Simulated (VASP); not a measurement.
System: TePdS, a slab with vacuum.

```
CELL_PARAMETERS angstrom
3.76218 0.00000 0.00000
-1.88109 3.25814 0.00000
0.00000 0.00000 30.17986
ATOMIC_POSITIONS crystal
Pd 0.00000 0.00000 0.30111
S 0.33333 0.66667 0.34055
Te 0.66667 0.33333 0.25298
```

Base run:

- Program: VASP 6.6.1
- Functional: r2SCAN
- Potentials or basis: VASP PAW PBE potentials, release 64 (Pd, S, Te)
- Cutoff: 520 eV
- k mesh: 12 × 12 × 1
- Occupations: gaussian, width 0.01 eV
- Spin: no spin polarisation

Its results: band gap on the k mesh 0.50 eV (least direct gap 1.12 eV); largest force 0.013 eV/Å.

Question: The run is repeated on the same cell with these changes: functional from r2SCAN to LDA; potentials or basis from VASP PAW PBE potentials, release 64 (Pd, S, Te) to VASP PAW LDA potentials, release 64 (Pd, S, Te). What comes out?

Answer: Band gap on the k mesh 0.37 eV (least direct gap 0.94 eV); largest force 0.603 eV/Å.

Caveats: spin-orbit coupling is left out, which moves the levels of the heavy elements; the PAW data sets were made with another functional, which shifts forces and pressure a little (at least some runs).

A k mesh can miss the band edges.

Wall time of the runs with 3 atoms in the input: LDA single point, 2.1 min; r2SCAN single point, 9.1 min. They ran on one MPI rank of Intel Xeon 6975P-C (Granite Rapids). Launch command: `mpirun -np 1 vasp_std > vasp.out`. Each time covers all that its run computed. The hosts were shared with other jobs, which can slow a run.
